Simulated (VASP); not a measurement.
# BeSe2: single point with PBE

The system is BeSe2.

```
Be Se
1.0
     4.60023    0.00000    0.00000
    -2.30011    3.98392    0.00000
     0.00000    0.00000    3.17807
Be Se
1 2
Cartesian
  0.0000 0.0000 0.0000
  0.0000 2.6559 1.5890
  2.3001 1.3280 1.5890
```

The cell was built from a structure type or drawn by symmetry, and may not be a known phase.

```yaml
Program: VASP 6.6.1
Task: single point
Functional: PBE
Potentials_or_basis: VASP PAW PBE potentials, release 64 (Be, Se)
Cutoff: 600 eV
k_mesh: 5 × 5 × 5
Occupations: gaussian, width 0.2 eV
Spin: no spin polarisation
Dipole_correction: no
Further_INCAR_settings: ALGO = Normal; EDIFF = 1e-06; NBANDS = 14
```

```
Pressure               : 0.1 GPa
Band gap on the k mesh : zero (bands 7 and 8 overlap by 2.03 eV)
```

Stress tensor (GPa, compression positive):
```
 0.44  0.00  0.00
 0.00  0.44  0.00
 0.00  0.00 -0.73
```

Levels at points of the mesh, in eV from the Fermi level:
```
           k point  band 3  band 4  band 5  band 6  band 7  band 8  band 9  band 10  band 11  band 12
(0.00, 0.00, 0.00)   -5.29   -5.29   -2.38   -2.38   -1.67   -1.18    2.32     5.29     6.36     6.36
```

Wall time 11 s on 1 thread of AMD EPYC 9R45 96-Core Processor (Zen 5), with other jobs on the host, peak memory 0.17 GiB.

Caveat: the k points lie up to 0.40 Å⁻¹ apart, too coarse for converged energies and pressures of a metal.
